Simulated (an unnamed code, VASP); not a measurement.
# Bi in VASP and in the unnamed code

```
CELL_PARAMETERS angstrom
8.31374 0.00000 0.00000
0.00000 8.31374 0.00000
0.00000 0.00000 3.30040
ATOMIC_POSITIONS crystal
Bi 0.13102 0.36898 0.00000
Bi 0.36898 0.86898 0.00000
Bi 0.86898 0.63102 0.00000
Bi 0.63102 0.13102 0.00000
Bi 0.00000 0.00000 0.00000
Bi 0.50000 0.50000 0.00000
```

Alike in both runs: functional PBE; k mesh 6 × 6 × 12; occupations gaussian, width 0.1 eV; no spin polarisation.

The unnamed code relaxed the structure, and its values are those at the end. VASP's run is a single point on that final structure, the one shown.

|  | VASP | unnamed code |
| --- | --- | --- |
| version | VASP 6.6.1 | unnamed code |
| potentials or method | VASP PAW PBE potentials, release 64 (Bi_d) | scalar-relativistic, plane waves, PAW |
| plane-wave cutoff (eV) | 520 | 420 |
| valence electrons in the cell | 90 | 90 |

The unnamed code gave:

- gap on the k mesh at the Fermi level (eV): none
- pressure (GPa): 0.0
- rms of the force components (eV/Å): 0.005

**Question.** Estimate VASP's values.

**Answer.** gap on the k mesh at the Fermi level (eV): none; pressure (GPa): -0.1; rms of the force components (eV/Å): 0.004.

A gap of «none» marks a metal or a gap that the smearing closes.

Neither program's run includes spin-orbit coupling.

How long it took:

|  | VASP | unnamed code |
| --- | --- | --- |
| wall time | not given | 38 s |
| run on | 1 core | 4 threads |
| processor | Intel Xeon 6975P-C (Granite Rapids) | Arm Neoverse V1 |
| launch command | `mpirun -np 1 vasp_std > vasp.out` | `dft run input.yaml --threads 4 --pin off --max-ram 8192MiB --backend cpu --events-out ev --progress --plain --runs-dir out` |

Each time is that of a single run on a host shared with other jobs, which can slow it. The unnamed code's time covers its whole relaxation, of 2 steps. The unnamed code was a development build.
